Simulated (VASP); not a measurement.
Crystal: TiN.

```xyz
2
Lattice="0.0000 2.1233 2.1233 2.1233 0.0000 2.1233 2.1233 2.1233 0.0000" Properties=species:S:1:pos:R:3 pbc="T T T"
Ti    0.0000    0.0000    0.0000
N     2.1233    2.1233    2.1233
```

Base run:

| Property | Result |
| --- | --- |
| Program | VASP 6.6.1 |
| Functional | PBE |
| Potentials or basis | VASP PAW PBE potentials, release 64 (Ti_sv, N) |
| Cutoff | 520 eV |
| k mesh | 20 × 20 × 20 |
| Occupations | gaussian, width 0.15 eV |
| Spin | collinear spin |
| Starting moments | [0.875, 0.0] μB |
| Fixed moment | 0.875 μB |

Its results: pressure 6.6 GPa; site moments Ti +0.67; N +0.04 μB.

After a change of settings the same cell gave: pressure 0.7 GPa; site moments Ti +0.10; N +0.01 μB. Which change was it?
A. fixed moment from 0.875 μB to 0.75 μB; moments at the start from [0.88, 0.0] to [0.75, 0.0]
B. fixed moment from 0.875 μB to 0.125 μB; moments at the start from [0.88, 0.0] to [0.12, 0.0]
C. fixed moment from 0.875 μB to 0.375 μB; moments at the start from [0.88, 0.0] to [0.38, 0.0]

B.

Caveats: the total moment is fixed, so each spin has its own Fermi level and the state may be an excited one; the cell stands under pressure (at least some runs).

Time and hardware: 4 timed runs behind this (PBE single point; inputs of 2 atoms) needed 3.9 to 5.7 min of wall time each, on one MPI rank of virtual AMD Turin. Launch command: `mpirun -np 1 vasp_std > vasp.out`. The hosts were shared, so the times are rough.
